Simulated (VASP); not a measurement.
A run of VASP 6.6.1 is set up as follows.

File INCAR:

```
PREC = Accurate
ENCUT = 520
EDIFF = 1E-7
ISMEAR = 0
SIGMA = 0.02
LREAL = False
LASPH = True
NELM = 80
ALGO = Normal
ISIF = 2
LWAVE = False
LCHARG = True
GGA = CA
LELF = True
LVHAR = True
NBANDS = 16
```

Contents of KPOINTS:

```
regular mesh
0
Gamma
  10 10 10
```

File POSCAR:

```
InP
1.0
    0.0000000000      2.9134367943      2.9134367943
    2.9134367943      0.0000000000      2.9134367943
    2.9134367943      2.9134367943      0.0000000000
In P
1 1
Direct
    0.0000000000      0.0000000000      0.0000000000
    0.7500000000      0.7500000000      0.7500000000
```

Potentials or basis: VASP PAW LDA potentials, release 64 (In_d, P).

Launch:

```bash
$ cat potpaw_LDA.64/In_d/POTCAR potpaw_LDA.64/P/POTCAR > POTCAR
$ mpirun -np 1 vasp_std > vasp.out
```

**Question.** Estimate the pressure.

**Answer.** 0.0 GPa.

**Question.** Predict the band gap on the k mesh.

**Answer.** 0.61 eV.

Caveat: semilocal functionals underestimate gaps, and a narrow one can read as zero; spin-orbit coupling is left out, which moves the levels of the heavy elements.

Time and hardware: the LDA single point behind this (2 atoms in its input) took 31 s on one MPI rank of virtual AMD Turin. The host was shared, so the time is rough.
